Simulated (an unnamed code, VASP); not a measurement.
## One calculation of Cs, two programs

The input INCAR:

```
SYSTEM = Cs
PREC = Accurate
ENCUT = 500
EDIFF = 1E-6
ISMEAR = 0
SIGMA = 0.05
LREAL = .False.
LASPH = .True.
NELM = 120
ALGO = Normal
ISIF = 2
LWAVE = .False.
LCHARG = .True.
GGA = PS
LELF = .True.
LVHAR = .True.
NBANDS = 10
GGA_COMPAT = .False.
```

File KPOINTS:

```
Automatic mesh
0
Gamma
  12 12 12
  0 0 0
```

File POSCAR:

```
Cs
1.0
    0.0000000000      3.5920396318      3.5920396318
    3.5920396318      0.0000000000      3.5920396318
    3.5920396318      3.5920396318      0.0000000000
Cs
1
Direct
    0.0000000000      0.0000000000      0.0000000000
```

Input for the unnamed code:

```yaml
crystal:
  lattice:
    - [0.0, 3.5920396318, 3.5920396318]
    - [3.5920396318, 0.0, 3.5920396318]
    - [3.5920396318, 3.5920396318, 0.0]
  atoms:
    - { symbol: Cs, position: [0.0, 0.0, 0.0] }
basis:
  ecutwfc: 420
  ecutrho_ratio: 4
kpoints:
  mp_grid: { grid: [12, 12, 12] }
hamiltonian:
  xc: pbesol
scf:
  occupations: { method: gaussian, width: 0.05 }
output:
  forces: true
  stress: true
  eigenvalues: true
```

Alike in both runs: task single point; functional PBEsol; k mesh 12 × 12 × 12; occupations gaussian, width 0.05 eV; no spin polarisation.

|  | VASP | unnamed code |
| --- | --- | --- |
| version | VASP 6.6.1 | unnamed code |
| potentials or method | VASP PAW PBE potentials, release 64 (Cs_sv) | scalar-relativistic, plane waves, PAW |
| plane-wave cutoff (eV) | 500 | 420 |
| valence electrons in the cell | 9 | 9 |

```tsv
	VASP	unnamed code	unnamed code less VASP
gap on the k mesh at the Fermi level (eV)	none	none	-
pressure (GPa)	0.4	0.4	+0.01
```

VASP's potentials were made for PBE, not for PBEsol. A gap of «none» marks a metal or a gap that the smearing closes.

Neither program's run includes spin-orbit coupling.

Time and hardware:

- unnamed code: 6.5 s of wall time on 1 thread of an Arm Neoverse N1, started by `dft run input.yaml --threads 1 --pin off --max-ram 2560MiB --backend cpu --events-out ev --progress --plain --runs-dir out`.

Each run was timed once on a shared host, so it is rough. A run may also have computed things that aren't shown. The unnamed code was a development build.
